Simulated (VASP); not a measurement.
# AsRu3 (Pm-3n) in VASP: single point with PBE

Aim: the single point of AsRu3 with PBE.

Program: VASP 6.6.1. These are calculated values, not measurements. Logs are shortened: lines on timing, memory, paths and dates and some standing lists are left out, and cuts for length are marked.

## (1) The cell of the first run

Symmetry: Pm-3n, No. 223, cubic system. The conventional cell has a = 4.879 Å, b = 4.879 Å, c = 4.879 Å, α = 90.00°, β = 90.00°, γ = 90.00°. As (site symmetry m-3) has 12 Ru at 2.73 Å within 3.6 Å. Within 3.2 Å of Ru (site symmetry -4m2) lie 10 Ru at 2.44 to 2.99 Å and 4 As at 2.73 Å.

## (2) Single point, PBE

Contents of INCAR:

```
PREC     = Accurate       # precision mode
ENCUT    = 500            # plane-wave cutoff, eV
EDIFF    = 1E-6           # SCF threshold, eV
ISMEAR   = 0              # smearing method
SIGMA    = 0.1            # smearing width, eV
LREAL    = F              # projectors in reciprocal space
LASPH    = T              # aspherical terms in the spheres
NELM     = 120            # most SCF steps
ALGO     = Normal         # electronic algorithm
ISIF     = 2              # what is computed and relaxed
LWAVE    = F              # write WAVECAR
LCHARG   = F              # write CHGCAR
GGA      = PE             # functional
NBANDS   = 57             # bands
GGA_COMPAT= F
```

Contents of KPOINTS:

```
regular mesh
0
Gamma
  4 4 4
```

Contents of POSCAR:

```
AsRu3
1.0
    4.8786790193      0.0000000000      0.0000000000
    0.0000000000      4.8786790193      0.0000000000
    0.0000000000      0.0000000000      4.8786790193
As Ru
2 6
Direct
    0.0000000000      0.0000000000      0.0000000000
    0.5000000000      0.5000000000      0.5000000000
    0.0000000000      0.5000000000      0.2500000000
    0.0000000000      0.5000000000      0.7500000000
    0.2500000000      0.0000000000      0.5000000000
    0.7500000000      0.0000000000      0.5000000000
    0.5000000000      0.7500000000      0.0000000000
    0.5000000000      0.2500000000      0.0000000000
```

Potentials or basis: VASP PAW PBE potentials, release 64 (As, Ru_pv).

Run with:

```sh
> cat potpaw_PBE.64/As/POTCAR potpaw_PBE.64/Ru_pv/POTCAR > POTCAR
> mpirun -np 1 vasp_std > vasp.out
```

OUTCAR:

```text
PREC = Accurate
   ENCUT = 500
   EDIFF = 1E-6
   ISMEAR = 0
   LREAL = F
   LASPH = T
   NELM = 120
   ISIF = 2
   GGA = PE

 ion  position               nearest neighbor table
   1  0.000  0.000  0.000-   3 2.73   4 2.73   5 2.73   6 2.73   7 2.73   8 2.73   5 2.73   6 2.73
                             3 2.73   4 2.73   7 2.73   8 2.73
   2  0.500  0.500  0.500-   3 2.73   4 2.73   5 2.73   6 2.73   7 2.73   8 2.73   7 2.73   8 2.73
                             5 2.73   6 2.73   3 2.73   4 2.73
   3  0.000  0.500  0.250-   4 2.44   4 2.44   1 2.73   2 2.73   1 2.73   2 2.73   8 2.99   5 2.99
                             6 2.99   5 2.99   6 2.99   7 2.99   7 2.99   8 2.99
   4  0.000  0.500  0.750-   3 2.44   3 2.44   1 2.73   2 2.73   1 2.73   2 2.73   8 2.99   5 2.99
                             6 2.99   5 2.99   6 2.99   7 2.99   7 2.99   8 2.99
   5  0.250  0.000  0.500-   6 2.44   6 2.44   1 2.73   1 2.73   2 2.73   2 2.73   8 2.99   4 2.99
                             7 2.99   8 2.99   3 2.99   3 2.99   4 2.99   7 2.99
   6  0.750  0.000  0.500-   5 2.44   5 2.44   1 2.73   1 2.73   2 2.73   2 2.73   8 2.99   4 2.99
                             7 2.99   8 2.99   3 2.99   3 2.99   4 2.99   7 2.99
   7  0.500  0.750  0.000-   8 2.44   8 2.44   1 2.73   2 2.73   2 2.73   1 2.73   3 2.99   4 2.99
                             5 2.99   6 2.99   5 2.99   6 2.99   3 2.99   4 2.99
   8  0.500  0.250  0.000-   7 2.44   7 2.44   1 2.73   2 2.73   2 2.73   1 2.73   3 2.99   4 2.99
                             5 2.99   6 2.99   5 2.99   6 2.99   3 2.99   4 2.99

  LATTYP: Found a simple cubic cell.
 ALAT       =     4.8786790193

  Lattice vectors:

 A1 = (   4.8786790193,   0.0000000000,   0.0000000000)
 A2 = (   0.0000000000,   4.8786790193,   0.0000000000)
 A3 = (   0.0000000000,   0.0000000000,   4.8786790193)

Analysis of symmetry for initial positions (statically):
=====================================================================
 Subroutine PRICEL returns:
 Original cell was already a primitive cell.

 Routine SETGRP: Setting up the symmetry group for a
 simple cubic supercell.

 Subroutine GETGRP returns: Found 48 space group operations
 (whereof 24 operations were pure point group operations)
 out of a pool of 48 trial point group operations.

The static configuration has the point symmetry T_h .
 The point group associated with its full space group is O_h .

Analysis of symmetry for dynamics (positions and initial velocities):
=====================================================================
 Subroutine PRICEL returns:
 Original cell was already a primitive cell.

 Routine SETGRP: Setting up the symmetry group for a
 simple cubic supercell.

 Subroutine GETGRP returns: Found 48 space group operations
 (whereof 24 operations were pure point group operations)
 out of a pool of 48 trial point group operations.

The dynamic configuration has the point symmetry T_h .
 The point group associated with its full space group is O_h .

 Subroutine INISYM returns: Found 48 space group operations
 (whereof 24 operations are pure point group operations),
 and found     1 'primitive' translations

----------------------------------------------------------------------------------------

                                     Primitive cell

  volume of cell :     116.1199

  direct lattice vectors                    reciprocal lattice vectors
     4.878679019  0.000000000  0.000000000     0.204973518  0.000000000  0.000000000
     0.000000000  4.878679019  0.000000000     0.000000000  0.204973518  0.000000000
     0.000000000  0.000000000  4.878679019     0.000000000  0.000000000  0.204973518

  length of vectors
     4.878679019  4.878679019  4.878679019     0.204973518  0.204973518  0.204973518

  position of ions in fractional coordinates (direct lattice)
     0.000000000  0.000000000  0.000000000
     0.500000000  0.500000000  0.500000000
     0.000000000  0.500000000  0.250000000
     0.000000000  0.500000000  0.750000000
     0.250000000  0.000000000  0.500000000
     0.750000000  0.000000000  0.500000000
     0.500000000  0.750000000  0.000000000
     0.500000000  0.250000000  0.000000000

  ion indices of the primitive-cell ions
   primitive index   ion index
                 1           1
                 2           2
                 3           3
                 4           4
                 5           5
                 6           6
                 7           7
                 8           8

----------------------------------------------------------------------------------------

 KPOINTS: regular mesh

Automatic generation of k-mesh.
 Grid dimensions read from file:
 generate k-points for:    4    4    4

 Generating k-lattice:

  Cartesian coordinates                     Fractional coordinates (reciprocal lattice)
     0.051243379  0.000000000  0.000000000     0.250000000  0.000000000  0.000000000
     0.000000000  0.051243379  0.000000000     0.000000000  0.250000000  0.000000000
     0.000000000  0.000000000  0.051243379     0.000000000  0.000000000  0.250000000

  Length of vectors
     0.051243379  0.051243379  0.051243379

  Shift w.r.t. Gamma in fractional coordinates (k-lattice)
     0.000000000  0.000000000  0.000000000

 Subroutine IBZKPT returns following result:
 ===========================================

 Found     10 irreducible k-points:

 Following reciprocal coordinates:
            Coordinates               Weight
  0.000000  0.000000  0.000000      1.000000
  0.250000  0.000000  0.000000      6.000000
  0.500000  0.000000  0.000000      3.000000
  0.250000  0.250000  0.000000     12.000000
  0.500000  0.250000  0.000000     12.000000
  0.500000  0.500000  0.000000      3.000000
  0.250000  0.250000  0.250000      8.000000
  0.500000  0.250000  0.250000     12.000000
  0.500000  0.500000  0.250000      6.000000
  0.500000  0.500000  0.500000      1.000000
   k-points           NKPTS =     10   k-points in BZ     NKDIM =     10   number of bands    NBANDS=     57
   number of dos      NEDOS =    301   number of ions     NIONS =      8
   total plane-waves  NPLWV =  46656
   dimension x,y,z NGX =    36 NGY =   36 NGZ =   36
   dimension x,y,z NGXF=    72 NGYF=   72 NGZF=   72
   ions per type =               2   6
   NGX,Y,Z   is equivalent  to a cutoff of  12.27, 12.27, 12.27 a.u.
   NGXF,Y,Z  is equivalent  to a cutoff of  24.53, 24.53, 24.53 a.u.
 SYSTEM =  unknown system
   PREC   = accura    normal or accurate (medium, high low for compatibility)
   ISTART =      0    job   : 0-new  1-cont  2-samecut
   ICHARG =      2    charge: 1-file 2-atom 10-const
   ISPIN  =      1    spin polarized calculation?
   LNONCOLLINEAR =      F non collinear calculations
   LSORBIT =      F    spin-orbit coupling
   LASPH  =      T    aspherical Exc in radial PAW
   ENCUT  =  500.0 eV  36.75 Ry    6.06 a.u.   8.89  8.89  8.89*2*pi/ulx,y,z
   NELM   =    120;   NELMIN=  2; NELMDL= -5     # of ELM steps
   EDIFF  = 0.1E-05   stopping-criterion for ELM
   LREAL  =      F    real-space projection
   EDIFFG = 0.1E-04   stopping-criterion for IOM
   NSW    =      0    number of steps for IOM
   IBRION =     -1    ionic relax: 0-MD 1-quasi-New 2-CG
   NFREE  =      0    steps in history (QN), initial steepest desc. (CG)
   ISIF   =      2    stress and relaxation
   ISYM   =      2    0-nonsym 1-usesym 2-fastsym
   POTIM  = 0.5000    time-step for ionic-motion
   TEBEG  =    0.0;   TEEND  =   0.0 temperature during run
   PSTRESS=    0.0 pullay stress
   NELECT =      94.0000    total number of electrons
   NUPDOWN=      -1.0000    fix difference up-down
   EMIN   =  10.00;   EMAX   =-10.00  energy-range for DOS
   EFERMI =   0.00;   METHOD = LEGACY
   ISMEAR =     0;   SIGMA  =   0.10  broadening in eV -4-tet -1-fermi 0-gaus
   EFERMI_NEDOS =   21; number of points for ismear=-14 and -15
   IALGO  =     38    algorithm
   IMIX   =      4    mixing-type and parameters
     AMIX     =   0.40;   BMIX     =  1.00
     AMIX_MAG =   1.60;   BMIX_MAG =  1.00
  volume/ion in A,a.u.               =      14.51        97.95
  Fermi-wavevector in a.u.,A,eV,Ry     =   1.525745  2.883239 31.672960  2.327897
  Thomas-Fermi vector in A             =   2.633873
   LORBIT       =      0    0 simple, 1 ext, 2 COOP (PROOUT), +10 PAW based schemes
   GGA     = PE    functional components
   LHFCALC =     F    Hartree Fock is set to
   AEXX    =    0.0000 exact exchange contribution
   IVDW    =     0    specifies the selected vdW correction
   LEPSILON=     F    determine dielectric tensor
   LRPA    =     F    only Hartree local field effects (RPA)
 non-spin polarized calculation
 Gauss-broadening in eV      SIGMA  =   0.10
  energy-cutoff  :      500.00
  volume of cell :      116.12
 maximum number of plane-waves:      3016
 NGX is ok and might be reduce to    36

 number of electron      94.0000072 magnetization

 Free energy of the ion-electron system (eV)
  ---------------------------------------------------
  ext. energy  EPLUGINS =         0.00000000
  ---------------------------------------------------
  free energy    TOTEN  =       -60.31407794 eV

  energy without entropy =      -60.20890039  energy(sigma->0) =      -60.26148916

 E-fermi :  11.5548     XC(G=0): -13.2353

 val. band max:       11.5485580938   @ k =   0.5000   0.2500   0.0000
 cond. band min:      11.5613925294   @ k =   0.5000   0.5000   0.5000
 fundamental gap:      0.0128344356
 Fermi energy:        11.5547781250

 k-point     1 :       0.0000    0.0000    0.0000
  band No.  band energies     occupation
      1     -32.2120      2.00000
      2     -32.2120      2.00000
      3     -32.1153      2.00000
      4     -31.4727      2.00000
      5     -31.4727      2.00000
      6     -31.4727      2.00000
[... 589 lines left out ...]
     56      11.7176      0.02133
     57      18.0444      0.00000

------------------------ aborting loop because EDIFF is reached ----------------------------------------

  FORCE on cell =-STRESS in cart. coord.  units (eV):
  Direction    XX          YY          ZZ          XY          YZ          ZX
  --------------------------------------------------------------------------------------
  -------------------------------------------------------------------------------------
  Total        0.3057128      0.3057128      0.3057128     -0.0000000      0.0000000      0.0000000
  in kB        4.2181065      4.2181065      4.2181065     -0.0000000      0.0000000      0.0000000
  external PRESSURE =       4.2181065 kB  Pullay stress =       0.0000000 kB

 VOLUME and BASIS-vectors are now :
 -----------------------------------------------------------------------------
  energy-cutoff  :      500.00
  volume of cell :      116.12
      direct lattice vectors                 reciprocal lattice vectors
     4.878679019  0.000000000  0.000000000     0.204973518  0.000000000  0.000000000
     0.000000000  4.878679019  0.000000000     0.000000000  0.204973518  0.000000000
     0.000000000  0.000000000  4.878679019     0.000000000  0.000000000  0.204973518

 POSITION                                       TOTAL-FORCE (eV/Angst)
 -----------------------------------------------------------------------------------
      0.00000      0.00000      0.00000         0.000000      0.000000      0.000000
      2.43934      2.43934      2.43934         0.000000      0.000000      0.000000
      0.00000      2.43934      1.21967        -0.000000     -0.000000      0.000000
      0.00000      2.43934      3.65901         0.000000      0.000000     -0.000000
      1.21967      0.00000      2.43934        -0.000000     -0.000000      0.000000
      3.65901      0.00000      2.43934         0.000000      0.000000     -0.000000
      2.43934      3.65901      0.00000         0.000000      0.000000     -0.000000
      2.43934      1.21967      0.00000        -0.000000     -0.000000      0.000000
 -----------------------------------------------------------------------------------
    total drift:                                0.000000      0.000000     -0.000000

  FREE ENERGIE OF THE ION-ELECTRON SYSTEM (eV)
  ---------------------------------------------------
  free  energy   TOTEN  =       -60.3140779380 eV

  energy  without entropy=      -60.2089003878  energy(sigma->0) =      -60.26148916
```

Wall time 67 s (1 thread of Intel Xeon 8481C, shared host); peak memory 0.22 GiB.

What came out:

| Quantity | Value |
| --- | --- |
| Free energy | -60.3141 eV |
| Pressure | 0.4 GPa |
| Band gap on the k mesh | zero (bands 47 and 48 overlap by 1.06 eV) |
